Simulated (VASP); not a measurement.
# Ag (P-1) in VASP: further runs

The runs below take Ag through single point, with PBE, PBE0, r2SCAN.

Program: VASP 6.6.1. These are calculated values, not measurements. Logs are shortened: lines on timing, memory, paths and dates and some standing lists are left out, and cuts for length are marked.

## (1) The cell of the first run

The typed cell holds 1 atom: a = 2.819 Å, b = 2.883 Å, c = 2.861 Å, α = 109.89°, β = 107.88°, γ = 109.47°.

## (2) Single point, PBE, non-collinear spin, zero start, spin-orbit coupling

The input, INCAR:

```
SYSTEM = Ag
PREC = Accurate
ENCUT = 520
EDIFF = 1E-7
ISMEAR = -1
SIGMA = 0.1
LREAL = .False.
LASPH = .True.
NELM = 150
ALGO = Fast
ISIF = 2
LWAVE = .False.
LCHARG = .False.
LNONCOLLINEAR = .True.
MAGMOM = 0 0 0
LORBIT = 11
LSORBIT = .True.
GGA_COMPAT = .False.
LORBMOM = .True.
LMAXMIX = 4
GGA = PE
NBANDS = 22
```

The input, KPOINTS:

```
Automatic mesh
0
Gamma
  8 8 8
  0 0 0
```

The input, POSCAR:

```
Ag
1.0
   -1.6103805100      1.6535326600      1.6181576800
    1.6593070500     -1.6605473000      1.6740988600
    1.6393304800      1.6894972700     -1.6251723200
Ag
1
Direct
    0.0000000000      0.0000000000      0.0000000000
```

Potentials or basis: VASP PAW PBE potentials, release 64 (Ag).

Command:

```sh
$ cat potpaw_PBE.64/Ag/POTCAR > POTCAR
$ mpirun -np 1 vasp_ncl > vasp.out
```

OUTCAR:

```text
SYSTEM = Ag
   PREC = Accurate
   ENCUT = 520
   EDIFF = 1E-7
   ISMEAR = -1
   LREAL = .False.
   LASPH = .True.
   NELM = 150
   ISIF = 2
   LNONCOLLINEAR = .True.
   LORBIT = 11
   LSORBIT = .True.
   GGA = PE

 ion  position               nearest neighbor table
   1  0.000  0.000  0.000-

  LATTYP: Found a triclinic cell.
 ALAT       =     8.1541336646
 B/A-ratio  =     0.3535977825
 C/A-ratio  =     0.5810057972
 COS(alpha) =     0.0005620897
 COS(beta)  =     0.2946861589
 COS(gamma) =     0.9417683507

  Lattice vectors:

 A1 = (   3.2896641300,  -6.6641245300,   3.3552123600)
 A2 = (   1.6593070500,  -1.6605473000,   1.6740988600)
 A3 = (  -3.3275875000,  -3.3719799000,  -0.0419119000)

Analysis of symmetry for initial positions (statically):
=====================================================================
 Subroutine PRICEL returns:
 Original cell was already a primitive cell.

 Routine SETGRP: Setting up the symmetry group for a
 triclinic supercell.

 Subroutine GETGRP returns: Found  2 space group operations
 (whereof  2 operations were pure point group operations)
 out of a pool of  2 trial point group operations.

The static configuration has the point symmetry S_2 .

Analysis of symmetry for dynamics (positions and initial velocities):
=====================================================================
 Subroutine PRICEL returns:
 Original cell was already a primitive cell.

 Routine SETGRP: Setting up the symmetry group for a
 triclinic supercell.

 Subroutine GETGRP returns: Found  2 space group operations
 (whereof  2 operations were pure point group operations)
 out of a pool of  2 trial point group operations.

The dynamic configuration has the point symmetry S_2 .

Analysis of structural, dynamic, and magnetic symmetry:
=====================================================================
 Subroutine PRICEL returns:
 Original cell was already a primitive cell.

 Routine SETGRP: Setting up the symmetry group for a
 triclinic supercell.

 Subroutine GETGRP returns: Found  2 space group operations
 (whereof  2 operations were pure point group operations)
 out of a pool of  2 trial point group operations.

The overall configuration has the point symmetry S_2 .

 Subroutine INISYM returns: Found  2 space group operations
 (whereof  2 operations are pure point group operations),
 and found     1 'primitive' translations

----------------------------------------------------------------------------------------

                                     Primitive cell

  volume of cell :      18.1471

  direct lattice vectors                    reciprocal lattice vectors
    -1.610380510  1.653532660  1.618157680    -0.007147690  0.299830639  0.304488093
     1.659307050 -1.660547300  1.674098860     0.298733347 -0.001958955  0.299299358
     1.639330480  1.689497270 -1.625172320     0.300610010  0.296518567 -0.003835617

  length of vectors
     2.818852590  2.883283582  2.860592686     0.427390337  0.422877708  0.422260998

  position of ions in fractional coordinates (direct lattice)
     0.000000000  0.000000000  0.000000000

  ion indices of the primitive-cell ions
   primitive index   ion index
                 1           1

----------------------------------------------------------------------------------------

 KPOINTS: Automatic mesh

Automatic generation of k-mesh.
 Grid dimensions read from file:
 generate k-points for:    8    8    8

 Generating k-lattice:

  Cartesian coordinates                     Fractional coordinates (reciprocal lattice)
    -0.000893461  0.037478830  0.038061012     0.125000000  0.000000000 -0.000000000
     0.037341668 -0.000244869  0.037412420     0.000000000  0.125000000 -0.000000000
     0.037576251  0.037064821 -0.000479452    -0.000000000  0.000000000  0.125000000

  Length of vectors
[... 51 lines left out ...]
   LSORBIT =      T    spin-orbit coupling
   LASPH  =      T    aspherical Exc in radial PAW
   ENCUT  =  520.0 eV  38.22 Ry    6.18 a.u.   5.24  5.36  5.32*2*pi/ulx,y,z
   NELM   =    150;   NELMIN=  2; NELMDL= -5     # of ELM steps
   EDIFF  = 0.1E-06   stopping-criterion for ELM
   LREAL  =      F    real-space projection
   EDIFFG = 0.1E-05   stopping-criterion for IOM
   NSW    =      0    number of steps for IOM
   IBRION =     -1    ionic relax: 0-MD 1-quasi-New 2-CG
   NFREE  =      0    steps in history (QN), initial steepest desc. (CG)
   ISIF   =      2    stress and relaxation
   ISYM   =      2    0-nonsym 1-usesym 2-fastsym
   POTIM  = 0.5000    time-step for ionic-motion
   TEBEG  =    0.0;   TEEND  =   0.0 temperature during run
   PSTRESS=    0.0 pullay stress
   NELECT =      11.0000    total number of electrons
   NUPDOWN=      -1.0000    fix difference up-down
   EMIN   =  10.00;   EMAX   =-10.00  energy-range for DOS
   EFERMI =   0.00;   METHOD = LEGACY
   ISMEAR =    -1;   SIGMA  =   0.10  broadening in eV -4-tet -1-fermi 0-gaus
   EFERMI_NEDOS =   21; number of points for ismear=-14 and -15
   IALGO  =     68    algorithm
   IMIX   =      4    mixing-type and parameters
     AMIX     =   0.40;   BMIX     =  1.00
     AMIX_MAG =   1.60;   BMIX_MAG =  1.00
  volume/ion in A,a.u.               =      18.15       122.46
  Fermi-wavevector in a.u.,A,eV,Ry     =   1.385489  2.618195 26.117482  1.919581
  Thomas-Fermi vector in A             =   2.509895
   LORBIT       =     11    0 simple, 1 ext, 2 COOP (PROOUT), +10 PAW based schemes
   GGA     = PE    functional components
   LHFCALC =     F    Hartree Fock is set to
   AEXX    =    0.0000 exact exchange contribution
   IVDW    =     0    specifies the selected vdW correction
   LEPSILON=     F    determine dielectric tensor
   LRPA    =     F    only Hartree local field effects (RPA)
 RMM-DIIS sequential band-by-band and
  energy-cutoff  :      520.00
  volume of cell :       18.15
 maximum number of plane-waves:       998
 NGX is ok and might be reduce to    24

 number of electron      11.0000000 magnetization       0.0000000      0.0000000      0.0000000

 number of electron      11.0000000 magnetization      -0.0000001      0.0000001      0.0000001

 number of electron      11.0000000 magnetization       0.0000001     -0.0000000     -0.0000000

 Free energy of the ion-electron system (eV)
  ---------------------------------------------------
  ext. energy  EPLUGINS =         0.00000000
  ---------------------------------------------------
  free energy    TOTEN  =        -2.67859113 eV

  energy without entropy =       -2.65662127  energy(sigma->0) =       -2.66760620

 E-fermi :   7.7229     XC(G=0): -11.8429

 val. band max:        7.7202715027   @ k =   0.2500   0.2500  -0.0000
 cond. band min:       7.7375239871   @ k =   0.5000   0.5000  -0.0000
 fundamental gap:      0.0172524843
 Fermi energy:         7.7228623469

 k-point     1 :       0.0000    0.0000    0.0000
  band No.  band energies     occupation
      1       0.2785      1.00000
      2       0.2785      1.00000
      3       2.6242      1.00000
      4       2.6242      1.00000
      5       2.7746      1.00000
      6       2.7746      1.00000
[... 589 lines left out ...]
     21      29.8977      0.00000
     22      29.8977      0.00000

 [... further k-points ...]

------------------------ aborting loop because EDIFF is reached ----------------------------------------

  FORCE on cell =-STRESS in cart. coord.  units (eV):
  Direction    XX          YY          ZZ          XY          YZ          ZX
  --------------------------------------------------------------------------------------
  -------------------------------------------------------------------------------------
  Total       -0.1001599     -0.0172500     -0.1022714     -0.0170548      0.0193851     -0.0269983
  in kB       -8.8429434     -1.5229734     -9.0293630     -1.5057397      1.7114748     -2.3836321
  external PRESSURE =      -6.4650933 kB  Pullay stress =       0.0000000 kB

 VOLUME and BASIS-vectors are now :
 -----------------------------------------------------------------------------
  energy-cutoff  :      520.00
  volume of cell :       18.15
      direct lattice vectors                 reciprocal lattice vectors
    -1.610380510  1.653532660  1.618157680    -0.007147690  0.299830639  0.304488093
     1.659307050 -1.660547300  1.674098860     0.298733347 -0.001958955  0.299299358
     1.639330480  1.689497270 -1.625172320     0.300610010  0.296518567 -0.003835617

 POSITION                                       TOTAL-FORCE (eV/Angst)
 -----------------------------------------------------------------------------------
      0.00000      0.00000      0.00000         0.000000      0.000000      0.000000
 -----------------------------------------------------------------------------------
    total drift:                                0.000000      0.000000      0.000000

  FREE ENERGIE OF THE ION-ELECTRON SYSTEM (eV)
  ---------------------------------------------------
  free  energy   TOTEN  =        -2.6785911330 eV

  energy  without entropy=       -2.6566212697  energy(sigma->0) =       -2.66760620

 orbital moment (x)

 # of ion     p       d       tot
 ----------------------------------------
  1        -0.000   0.000   0.000
 ----------------------------------------
           -0.000   0.000   0.000

 orbital moment (y)

 # of ion     p       d       tot
 ----------------------------------------
  1         0.000  -0.000   0.000
 ----------------------------------------
            0.000  -0.000   0.000

 orbital moment (z)

 # of ion     p       d       tot
 ----------------------------------------
  1        -0.000  -0.000  -0.000
 ----------------------------------------
           -0.000  -0.000  -0.000

 Spin-Orbit-Coupling matrix elements

 Ion:    1  E_soc:     -0.0528960
 l=   1
     0.0000000    -0.0018133    -0.0018131
    -0.0018133     0.0000000    -0.0018034
    -0.0018131    -0.0018034     0.0000000
 l=   2
     0.0000000    -0.0014511     0.0000000    -0.0014455    -0.0055588
    -0.0014511     0.0000000    -0.0041766    -0.0014443    -0.0013820
     0.0000000    -0.0041766     0.0000000    -0.0041711     0.0000000
    -0.0014455    -0.0014443    -0.0041711     0.0000000    -0.0013888
    -0.0055588    -0.0013820     0.0000000    -0.0013888     0.0000000
 l=   3
     0.0000000     0.0000000     0.0000000     0.0000000     0.0000000     0.0000000     0.0000000
     0.0000000     0.0000000     0.0000000     0.0000000     0.0000000     0.0000000     0.0000000
     0.0000000     0.0000000     0.0000000     0.0000000     0.0000000     0.0000000     0.0000000
     0.0000000     0.0000000     0.0000000     0.0000000     0.0000000     0.0000000     0.0000000
     0.0000000     0.0000000     0.0000000     0.0000000     0.0000000     0.0000000     0.0000000
     0.0000000     0.0000000     0.0000000     0.0000000     0.0000000     0.0000000     0.0000000
     0.0000000     0.0000000     0.0000000     0.0000000     0.0000000     0.0000000     0.0000000

 total charge

# of ion       s       p       d       tot
------------------------------------------
    1        0.401   0.265   9.159   9.825

 magnetization (x)

# of ion       s       p       d       tot
------------------------------------------
    1       -0.000  -0.000   0.000  -0.000

 magnetization (y)

# of ion       s       p       d       tot
------------------------------------------
    1       -0.000  -0.000  -0.000  -0.000

 magnetization (z)

# of ion       s       p       d       tot
------------------------------------------
    1        0.000   0.000  -0.000   0.000
```

Wall time 6.3 min (1 thread of Intel Xeon 8259CL, shared host); peak memory 0.3 GiB.

Results:

- Free energy: -2.6786 eV
- Pressure: -0.6 GPa
- Net moment: 0.00 μB per cell
- Valence electrons inside the program's atomic spheres: Ag 9.82

Moments on the atoms (μB; x, y, z):
```
Ag  0.00 0.00 0.00
```

[end of part 1 of 2]
